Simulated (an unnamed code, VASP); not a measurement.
**Two plane-wave programs on ZrO2**

```
CELL_PARAMETERS angstrom
3.59928 0.00000 0.00000
1.79964 3.11706 0.00000
1.79964 1.03902 2.93880
ATOMIC_POSITIONS crystal
Zr 0.00000 0.00000 0.00000
O 0.75000 0.75000 0.75000
O 0.25000 0.25000 0.25000
```

Alike in both runs: task single point; functional RPBE; k mesh 9 × 9 × 9; occupations gaussian, width 0.05 eV; no spin polarisation.

```csv
,VASP,unnamed code
version,VASP 6.6.1,unnamed code
potentials or method,"VASP PAW PBE potentials, release 64 (Zr_sv, O)",unnamed-code PAW
plane-wave cutoff (eV),600,420
valence electrons in the cell,24,24
```

|  | VASP | unnamed code | unnamed code less VASP |
| --- | --- | --- | --- |
| gap on the k mesh at the Fermi level (eV) | 3.45 | 3.46 | +0.006 |
| least direct gap on the mesh (eV) | 3.92 | 3.93 | +0.009 |
| pressure (GPa) | 8.4 | 8.4 | +0.01 |

VASP's potentials were made for PBE, not for RPBE. The functional is the same, so the differences come from potentials, cutoffs and numerics.

Noted on the unnamed code's run: odd divisions of the mesh miss points on the zone boundary, where band edges often lie, so the gap on the mesh can be too wide.

How long it took:

- unnamed code: 1.4 s of wall time on 1 thread of an Intel Xeon at 2.3 GHz, started by `dft run input.yaml --threads 1 --pin off --max-ram 3584MiB --backend cpu --events-out ev --progress --plain --runs-dir out`.

Each run was timed once on a shared host, so it is rough. A run may also have computed things that aren't shown. The unnamed code was a development build.
